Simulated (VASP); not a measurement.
# CoO (Pm-3m) in VASP: a series of runs

The runs below take CoO through single point, relaxation of cell and atoms, with r2SCAN+U.

Everything below comes from runs of VASP 6.6.1. Logs are shortened: lines on timing, memory, paths and dates and some standing lists are left out, and cuts for length are marked.

## (1) The cell of the first run

It takes space group Pm-3m (No. 221, cubic). The conventional cell has a = 2.631 Å, b = 2.631 Å, c = 2.631 Å, α = 90.00°, β = 90.00°, γ = 90.00°. Within 3.0 Å of Co (site symmetry m-3m) lie 8 O at 2.28 Å and 6 Co at 2.63 Å. O (site symmetry m-3m) has 8 Co at 2.28 Å and 6 O at 2.63 Å within 3.0 Å.

## (2) Single point, r2SCAN+U

POSCAR reads:

```
CoO
1.0
    2.6314420519      0.0000000000      0.0000000000
    0.0000000000      2.6314420519      0.0000000000
    0.0000000000      0.0000000000      2.6314420519
Co O
1 1
Direct
    0.0000000000      0.0000000000      0.0000000000
    0.5000000000      0.5000000000      0.5000000000
```

INCAR.step1 reads:

```
SYSTEM = CoO
PREC = Accurate
ENCUT = 520
ISMEAR = 0
SIGMA = 0.02
LREAL = .FALSE.
LASPH = .TRUE.
NELM = 150
LMAXMIX = 4
LDAU = .TRUE.
LDAUTYPE = 2
LDAUL = 2 -1
LDAUU = 3.32 0
LDAUJ = 0 0
NBANDS = 14
GGA = PE
ALGO = Normal
EDIFF = 1E-4
LWAVE = .TRUE.
LCHARG = .FALSE.
```

INCAR.step2 reads:

```
SYSTEM = CoO
PREC = Accurate
ENCUT = 520
EDIFF = 1E-6
ISMEAR = 0
SIGMA = 0.02
LREAL = .FALSE.
LASPH = .TRUE.
NELM = 150
ALGO = Normal
ISIF = 2
LWAVE = .FALSE.
LCHARG = .FALSE.
LMAXMIX = 4
LDAU = .TRUE.
LDAUTYPE = 2
LDAUL = 2 -1
LDAUU = 3.32 0
LDAUJ = 0 0
LDAUPRINT = 1
METAGGA = R2SCAN
LMIXTAU = .TRUE.
NBANDS = 14
ISTART = 1
```

KPOINTS reads:

```
regular mesh
0
G
  10 10 10
  0 0 0
```

Potentials or basis: VASP PAW PBE potentials, release 64 (Co, O).

Run with:

```console
$ cat potpaw_PBE.64/Co/POTCAR potpaw_PBE.64/O/POTCAR > POTCAR
$ cp INCAR.step1 INCAR
$ mpirun -np 1 vasp_std > vasp.out
$ cp INCAR.step2 INCAR
$ mpirun -np 1 vasp_std > vasp.out
```

OUTCAR:

```text
SYSTEM = CoO
   PREC = Accurate
   ENCUT = 520
   EDIFF = 1E-6
   ISMEAR = 0
   LREAL = .FALSE.
   LASPH = .TRUE.
   NELM = 150
   ISIF = 2
   METAGGA = R2SCAN
   ISTART = 1

 ion  position               nearest neighbor table
   1  0.000  0.000  0.000-   2 2.28   2 2.28   2 2.28   2 2.28   2 2.28   2 2.28   2 2.28   2 2.28

   2  0.500  0.500  0.500-   1 2.28   1 2.28   1 2.28   1 2.28   1 2.28   1 2.28   1 2.28   1 2.28

  LATTYP: Found a simple cubic cell.
 ALAT       =     2.6314420519

  Lattice vectors:

 A1 = (   2.6314420519,   0.0000000000,   0.0000000000)
 A2 = (   0.0000000000,   2.6314420519,   0.0000000000)
 A3 = (   0.0000000000,   0.0000000000,   2.6314420519)

Analysis of symmetry for initial positions (statically):
=====================================================================
 Subroutine PRICEL returns:
 Original cell was already a primitive cell.

 Routine SETGRP: Setting up the symmetry group for a
 simple cubic supercell.

 Subroutine GETGRP returns: Found 48 space group operations
 (whereof 48 operations were pure point group operations)
 out of a pool of 48 trial point group operations.

The static configuration has the point symmetry O_h .

Analysis of symmetry for dynamics (positions and initial velocities):
=====================================================================
 Subroutine PRICEL returns:
 Original cell was already a primitive cell.

 Routine SETGRP: Setting up the symmetry group for a
 simple cubic supercell.

 Subroutine GETGRP returns: Found 48 space group operations
 (whereof 48 operations were pure point group operations)
 out of a pool of 48 trial point group operations.

The dynamic configuration has the point symmetry O_h .

 Subroutine INISYM returns: Found 48 space group operations
 (whereof 48 operations are pure point group operations),
 and found     1 'primitive' translations

----------------------------------------------------------------------------------------

                                     Primitive cell

[... 150 lines left out ...]
 -0.0000 -0.0000  0.0000  0.6046  0.0000
  0.0000  0.0000 -0.0000  0.0000  0.9457

 occupancies and eigenvectors

  o =  0.6046  v =  1.0000  0.0000  0.0000  0.0000  0.0000  0.0000  0.0000  0.0000  0.0000  0.0000      0.0000  0.0000  0.0000  0.0000  0.0000  0.0000  0.0000  0.0000  0.0000  0.0000
  o =  0.6046  v =  0.0000  0.0000  0.0000  0.0000  0.0000  1.0000  0.0000  0.0000  0.0000  0.0000      0.0000  0.0000  0.0000  0.0000  0.0000  0.0000  0.0000  0.0000  0.0000  0.0000
  o =  0.6046  v =  0.0000  0.9997 -0.0000  0.0229  0.0000  0.0000  0.0000  0.0000  0.0000  0.0000      0.0000  0.0000  0.0000  0.0000  0.0000  0.0000  0.0000  0.0000  0.0000  0.0000
  o =  0.6046  v =  0.0000  0.0000  0.0000  0.0000  0.0000  0.0000  0.9997 -0.0000  0.0229  0.0000      0.0000  0.0000  0.0000  0.0000  0.0000  0.0000  0.0000  0.0000  0.0000  0.0000
  o =  0.6046  v =  0.0000 -0.0229 -0.0000  0.9997  0.0000  0.0000  0.0000  0.0000  0.0000  0.0000      0.0000  0.0000  0.0000  0.0000  0.0000  0.0000  0.0000  0.0000  0.0000  0.0000
  o =  0.6046  v =  0.0000  0.0000  0.0000  0.0000  0.0000  0.0000 -0.0229 -0.0000  0.9997  0.0000      0.0000  0.0000  0.0000  0.0000  0.0000  0.0000  0.0000  0.0000  0.0000  0.0000
  o =  0.9457  v =  0.0000  0.0000  0.9984  0.0000  0.0559  0.0000  0.0000  0.0000  0.0000  0.0000      0.0000  0.0000  0.0000  0.0000  0.0000  0.0000  0.0000  0.0000  0.0000  0.0000
  o =  0.9457  v =  0.0000  0.0000  0.0000  0.0000  0.0000  0.0000  0.0000  0.9984  0.0000  0.0559      0.0000  0.0000  0.0000  0.0000  0.0000  0.0000  0.0000  0.0000  0.0000  0.0000
  o =  0.9457  v =  0.0000  0.0000  0.0000  0.0000  0.0000  0.0000 -0.0000 -0.0559 -0.0000  0.9984      0.0000  0.0000  0.0000  0.0000  0.0000  0.0000  0.0000  0.0000  0.0000  0.0000
  o =  0.9457  v =  0.0000 -0.0000 -0.0559 -0.0000  0.9984  0.0000  0.0000  0.0000  0.0000  0.0000      0.0000  0.0000  0.0000  0.0000  0.0000  0.0000  0.0000  0.0000  0.0000  0.0000

 number of electron      14.9999986 magnetization

 Free energy of the ion-electron system (eV)
  ---------------------------------------------------
  ext. energy  EPLUGINS =         0.00000000
  ---------------------------------------------------
  free energy    TOTEN  =       -15.91544367 eV

  energy without entropy =      -15.91414298  energy(sigma->0) =      -15.91479333

 E-fermi :   7.8869     XC(G=0): -13.5853

 val. band max:        7.8853203307   @ k =   0.1000   0.1000   0.1000
 cond. band min:       7.8916715279   @ k =   0.4000   0.0000   0.0000
 fundamental gap:      0.0063511971
 Fermi energy:         7.8868913699

 k-point     1 :       0.0000    0.0000    0.0000
  band No.  band energies     occupation
      1     -13.3797      2.00000
      2       4.1035      2.00000
      3       4.1035      2.00000
      4       4.9743      2.00000
      5       4.9743      2.00000
      6       4.9743      2.00000
      7       7.8101      2.00000
      8       7.8102      2.00000
      9       7.8102      2.00000
     10       9.5958      0.00000
     11      23.9081      0.00000
     12      23.9081      0.00000
     13      29.4826      0.00000
     14      29.4826      0.00000
[... 377 lines left out ...]
      1     -12.5516      2.00000
      2       1.0798      2.00000
      3       3.7819      2.00000
      4       4.1301      2.00000
      5       4.8077      2.00000
      6       6.1596      2.00000
      7       7.6545      2.00000
      8       8.1328      0.00000
      9       8.5678      0.00000
     10      13.5125      0.00000
     11      20.2930      0.00000
     12      23.9453      0.00000
     13      27.2801      0.00000
     14      27.7842      0.00000

 [... further k-points ...]
[... 5 lines left out ...]
  --------------------------------------------------------------------------------------
  -------------------------------------------------------------------------------------
  Total       -2.7469957     -2.7469957     -2.7469957      0.0000000      0.0000000     -0.0000000
  in kB     -241.5389285   -241.5389285   -241.5389285      0.0000000      0.0000000     -0.0000000
  external PRESSURE =    -241.5389285 kB  Pullay stress =       0.0000000 kB

 VOLUME and BASIS-vectors are now :
 -----------------------------------------------------------------------------
  energy-cutoff  :      520.00
  volume of cell :       18.22
      direct lattice vectors                 reciprocal lattice vectors
     2.631442052  0.000000000  0.000000000     0.380019769  0.000000000  0.000000000
     0.000000000  2.631442052  0.000000000     0.000000000  0.380019769  0.000000000
     0.000000000  0.000000000  2.631442052     0.000000000  0.000000000  0.380019769

 POSITION                                       TOTAL-FORCE (eV/Angst)
 -----------------------------------------------------------------------------------
      0.00000      0.00000      0.00000         0.000000      0.000000      0.000000
      1.31572      1.31572      1.31572         0.000000      0.000000      0.000000
 -----------------------------------------------------------------------------------
    total drift:                                0.000000      0.000000      0.000000

  FREE ENERGIE OF THE ION-ELECTRON SYSTEM (eV)
  ---------------------------------------------------
  free  energy   TOTEN  =       -15.9154436742 eV

  energy  without entropy=      -15.9141429770  energy(sigma->0) =      -15.91479333
```

OSZICAR.step1:

```text
N       E                     dE             d eps       ncg     rms          rms(c)
DAV:   1     0.774661541411E+02    0.77466E+02   -0.70014E+03  1630   0.125E+03
DAV:   2    -0.587505168378E+01   -0.83341E+02   -0.72934E+02  1706   0.250E+02
DAV:   3    -0.105152849294E+02   -0.46402E+01   -0.44548E+01  1760   0.656E+01
DAV:   4    -0.105696048643E+02   -0.54320E-01   -0.54266E-01  1912   0.684E+00
DAV:   5    -0.105709670780E+02   -0.13622E-02   -0.13622E-02  1808   0.111E+00    0.114E+01
DAV:   6    -0.128453362475E+02   -0.22744E+01   -0.23310E+01  1972   0.725E+01    0.220E+01
DAV:   7    -0.877133708745E+01    0.40740E+01   -0.19679E+01  1982   0.722E+01    0.446E+00
DAV:   8    -0.859972160680E+01    0.17162E+00   -0.69139E-01  2048   0.131E+01    0.149E+00
DAV:   9    -0.865770221274E+01   -0.57981E-01   -0.92111E-02  1926   0.229E+00    0.118E+00
DAV:  10    -0.872742179888E+01   -0.69720E-01   -0.15262E-01  1660   0.437E+00    0.748E-01
DAV:  11    -0.874864648993E+01   -0.21225E-01   -0.12723E-01  1818   0.342E+00    0.347E-01
DAV:  12    -0.875228267873E+01   -0.36362E-02   -0.71298E-03  1912   0.884E-01    0.791E-02
DAV:  13    -0.875147739095E+01    0.80529E-03   -0.20163E-03  1790   0.434E-01    0.104E-01
DAV:  14    -0.875214261554E+01   -0.66522E-03   -0.23201E-03  1758   0.447E-01    0.523E-02
DAV:  15    -0.875232002932E+01   -0.17741E-03   -0.17706E-04  1036   0.138E-01    0.989E-03
DAV:  16    -0.875232436872E+01   -0.43394E-05   -0.38035E-05   802   0.507E-02
   1 F= -.87523244E+01 E0= -.87520846E+01  d E =-.479444E-03
```

Run time: 27 s. Hardware: 1 thread of AMD EPYC 9R45 (Zen 5), shared host; peak memory 0.11 GiB.

What came out:

| Quantity | Value |
| --- | --- |
| Free energy | -15.9154 eV |
| Pressure | -24.2 GPa |

Levels at points of the mesh, in eV from the Fermi level:
| k point | band 4 | band 5 | band 6 | band 7 | band 8 | band 9 | band 10 | band 11 |
| --- | --- | --- | --- | --- | --- | --- | --- | --- |
| (0.00, 0.00, 0.00) | -2.91 | -2.91 | -2.91 | -0.08 | -0.08 | -0.08 | 1.71 | 16.02 |
| (0.50, 0.00, 0.00) | -3.70 | -3.44 | -1.08 | 0.01 | 1.03 | 1.03 | 7.30 | 9.08 |
| (0.50, 0.50, 0.00) | -3.25 | -2.05 | -0.97 | -0.93 | -0.72 | -0.72 | 6.91 | 12.38 |
| (0.50, 0.50, 0.50) | -6.69 | -0.93 | -0.93 | 1.34 | 1.34 | 1.34 | 8.09 | 8.09 |

Eigenvalues of the final occupation matrices:
```
    site  spin  trace               eigenvalues
site 1 d     1   3.71  0.60 0.60 0.60 0.95 0.95
site 1 d     2   3.71  0.60 0.60 0.60 0.95 0.95
```

Caveat: the PAW data sets were made with another functional, which shifts forces and pressure a little; an odd number of electrons without spin polarisation forces a metal; a magnetic or distorted state may lie lower; the run has no spin polarisation; U without spin polarisation on a metal has little footing. Spin polarisation is off, so any magnetic state and its effect on volume and gap are missing.

## (3) Single point, r2SCAN+U

This run uses another cell than the first one, of 9.48 Å³/atom, 1.040 times its volume.

POSCAR reads:

```
CoO
1.0
    2.6660702605      0.0000000000      0.0000000000
    0.0000000000      2.6660702605      0.0000000000
    0.0000000000      0.0000000000      2.6660702605
Co O
1 1
Direct
    0.0000000000      0.0000000000      0.0000000000
    0.5000000000      0.5000000000      0.5000000000
```

INCAR.step1 reads:

```
SYSTEM = CoO
ALGO = Normal ; EDIFF = 1E-4
ENCUT = 520 ; GGA = PE
ISMEAR = 0 ; LASPH = .True.
LCHARG = .False. ; LDAU = .True.
LDAUJ = 0 0 ; LDAUL = 2 -1
LDAUTYPE = 2 ; LDAUU = 3.32 0
LMAXMIX = 4 ; LREAL = .False.
LWAVE = .True. ; NBANDS = 14
NELM = 150 ; PREC = Accurate
SIGMA = 0.02
```

INCAR.step2 reads:

```
SYSTEM = CoO
ALGO = Normal ; EDIFF = 1E-6
ENCUT = 520 ; ISIF = 2
ISMEAR = 0 ; ISTART = 1
LASPH = .True. ; LCHARG = .False.
LDAU = .True. ; LDAUJ = 0 0
LDAUL = 2 -1 ; LDAUPRINT = 1
LDAUTYPE = 2 ; LDAUU = 3.32 0
LMAXMIX = 4 ; LMIXTAU = .True.
LREAL = .False. ; LWAVE = .False.
METAGGA = R2SCAN ; NBANDS = 14
NELM = 150 ; PREC = Accurate
SIGMA = 0.02
```

KPOINTS reads:

```
k-points
0
Gamma
  10 10 10
  0 0 0
```

Potentials or basis: VASP PAW PBE potentials, release 64 (Co, O).

Run with:

```console
$ cat potpaw_PBE.64/Co/POTCAR potpaw_PBE.64/O/POTCAR > POTCAR
$ cp INCAR.step1 INCAR
$ mpirun -np 1 vasp_std > vasp.out
$ cp INCAR.step2 INCAR
$ mpirun -np 1 vasp_std > vasp.out
```

OUTCAR:

```text
SYSTEM = CoO
   EDIFF = 1E-6
   ENCUT = 520
   ISIF = 2
   ISMEAR = 0
   ISTART = 1
   LASPH = .True.
   LREAL = .False.
   METAGGA = R2SCAN
   NELM = 150
   PREC = Accurate

 ion  position               nearest neighbor table
   1  0.000  0.000  0.000-   2 2.31   2 2.31   2 2.31   2 2.31   2 2.31   2 2.31   2 2.31   2 2.31

   2  0.500  0.500  0.500-   1 2.31   1 2.31   1 2.31   1 2.31   1 2.31   1 2.31   1 2.31   1 2.31

  LATTYP: Found a simple cubic cell.
 ALAT       =     2.6660702605

  Lattice vectors:

 A1 = (   2.6660702605,   0.0000000000,   0.0000000000)
 A2 = (   0.0000000000,   2.6660702605,   0.0000000000)
 A3 = (   0.0000000000,   0.0000000000,   2.6660702605)

Analysis of symmetry for initial positions (statically):
=====================================================================
 Subroutine PRICEL returns:
 Original cell was already a primitive cell.

 Routine SETGRP: Setting up the symmetry group for a
 simple cubic supercell.

 Subroutine GETGRP returns: Found 48 space group operations
 (whereof 48 operations were pure point group operations)
 out of a pool of 48 trial point group operations.

The static configuration has the point symmetry O_h .

Analysis of symmetry for dynamics (positions and initial velocities):
=====================================================================
 Subroutine PRICEL returns:
 Original cell was already a primitive cell.

 Routine SETGRP: Setting up the symmetry group for a
 simple cubic supercell.

 Subroutine GETGRP returns: Found 48 space group operations
 (whereof 48 operations were pure point group operations)
 out of a pool of 48 trial point group operations.

The dynamic configuration has the point symmetry O_h .

 Subroutine INISYM returns: Found 48 space group operations
 (whereof 48 operations are pure point group operations),
 and found     1 'primitive' translations
[... 166 lines left out ...]
  o =  0.9456  v =  0.0000  0.0000  0.0099 -0.0000  1.0000  0.0000  0.0000  0.0000  0.0000  0.0000      0.0000  0.0000  0.0000  0.0000  0.0000  0.0000  0.0000  0.0000  0.0000  0.0000
  o =  0.9456  v =  0.0000  0.0000  0.0000  0.0000  0.0000  0.0000  0.0000  0.0099 -0.0000  1.0000      0.0000  0.0000  0.0000  0.0000  0.0000  0.0000  0.0000  0.0000  0.0000  0.0000
  o =  0.9456  v =  0.0000  0.0000 -1.0000  0.0000  0.0099  0.0000  0.0000  0.0000  0.0000  0.0000      0.0000  0.0000  0.0000  0.0000  0.0000  0.0000  0.0000  0.0000  0.0000  0.0000
  o =  0.9456  v =  0.0000  0.0000  0.0000  0.0000  0.0000  0.0000  0.0000 -1.0000  0.0000  0.0099      0.0000  0.0000  0.0000  0.0000  0.0000  0.0000  0.0000  0.0000  0.0000  0.0000

 number of electron      14.9999983 magnetization

 Free energy of the ion-electron system (eV)
  ---------------------------------------------------
  ext. energy  EPLUGINS =         0.00000000
  ---------------------------------------------------
  free energy    TOTEN  =       -15.79563929 eV

  energy without entropy =      -15.79443195  energy(sigma->0) =      -15.79503562

 E-fermi :   7.3256     XC(G=0): -13.3296

 val. band max:        7.3197167920   @ k =   0.4000   0.2000   0.0000
 cond. band min:       7.3321877734   @ k =   0.1000   0.1000   0.1000
 fundamental gap:      0.0124709813
 Fermi energy:         7.3256059861

 k-point     1 :       0.0000    0.0000    0.0000
  band No.  band energies     occupation
      1     -13.5837      2.00000
      2       3.6925      2.00000
      3       3.6925      2.00000
      4       4.5660      2.00000
      5       4.5660      2.00000
      6       4.5660      2.00000
      7       7.2607      2.00000
      8       7.2607      2.00000
      9       7.2607      2.00000
     10       8.7999      0.00000
     11      23.1369      0.00000
     12      23.1369      0.00000
     13      28.3174      0.00000
     14      28.3174      0.00000
[... 377 lines left out ...]
      1     -12.8170      2.00000
      2       0.8166      2.00000
      3       3.4241      2.00000
      4       3.7564      2.00000
      5       4.3673      2.00000
      6       5.6233      2.00000
      7       7.1111      2.00000
      8       7.5545      0.00000
      9       7.9766      0.00000
     10      12.6829      0.00000
     11      19.3868      0.00000
     12      23.1006      0.00000
     13      26.2646      0.00000
     14      26.9437      0.00000

 [... further k-points ...]
[... 5 lines left out ...]
  --------------------------------------------------------------------------------------
  -------------------------------------------------------------------------------------
  Total       -3.4080149     -3.4080149     -3.4080149      0.0000000      0.0000000      0.0000000
  in kB     -288.1358510   -288.1358510   -288.1358510      0.0000000      0.0000000      0.0000000
  external PRESSURE =    -288.1358510 kB  Pullay stress =       0.0000000 kB

 VOLUME and BASIS-vectors are now :
 -----------------------------------------------------------------------------
  energy-cutoff  :      520.00
  volume of cell :       18.95
      direct lattice vectors                 reciprocal lattice vectors
     2.666070261  0.000000000  0.000000000     0.375083888  0.000000000  0.000000000
     0.000000000  2.666070261  0.000000000     0.000000000  0.375083888  0.000000000
     0.000000000  0.000000000  2.666070261     0.000000000  0.000000000  0.375083888

 POSITION                                       TOTAL-FORCE (eV/Angst)
 -----------------------------------------------------------------------------------
      0.00000      0.00000      0.00000         0.000000      0.000000      0.000000
      1.33304      1.33304      1.33304         0.000000      0.000000      0.000000
 -----------------------------------------------------------------------------------
    total drift:                                0.000000      0.000000      0.000000

  FREE ENERGIE OF THE ION-ELECTRON SYSTEM (eV)
  ---------------------------------------------------
  free  energy   TOTEN  =       -15.7956392929 eV

  energy  without entropy=      -15.7944319493  energy(sigma->0) =      -15.79503562
```

It took 29 s on 1 thread of AMD EPYC 9R45 (Zen 5), shared host; peak memory 0.11 GiB.

Results:

```
Free energy : -15.7956 eV
Pressure    : -28.8 GPa
```

Levels at points of the mesh, in eV from the Fermi level:
| k point | band 4 | band 5 | band 6 | band 7 | band 8 | band 9 | band 10 | band 11 |
| --- | --- | --- | --- | --- | --- | --- | --- | --- |
| (0.00, 0.00, 0.00) | -2.76 | -2.76 | -2.76 | -0.06 | -0.06 | -0.06 | 1.47 | 15.81 |
| (0.50, 0.00, 0.00) | -3.50 | -3.32 | -1.10 | 0.02 | 0.98 | 0.98 | 7.06 | 8.71 |
| (0.50, 0.50, 0.00) | -3.13 | -1.93 | -1.01 | -0.90 | -0.66 | -0.66 | 6.69 | 12.03 |
| (0.50, 0.50, 0.50) | -6.34 | -0.98 | -0.98 | 1.27 | 1.27 | 1.27 | 7.99 | 7.99 |

Eigenvalues of the final occupation matrices:
```tsv
site	spin	trace	eigenvalues
site 1 d	1	3.69	0.60 0.60 0.60 0.95 0.95
site 1 d	2	3.69	0.60 0.60 0.60 0.95 0.95
```

Caveat: the PAW data sets were made with another functional, which shifts forces and pressure a little; an odd number of electrons without spin polarisation forces a metal; a magnetic or distorted state may lie lower; the run has no spin polarisation; U without spin polarisation on a metal has little footing.

[end of part 1 of 2]
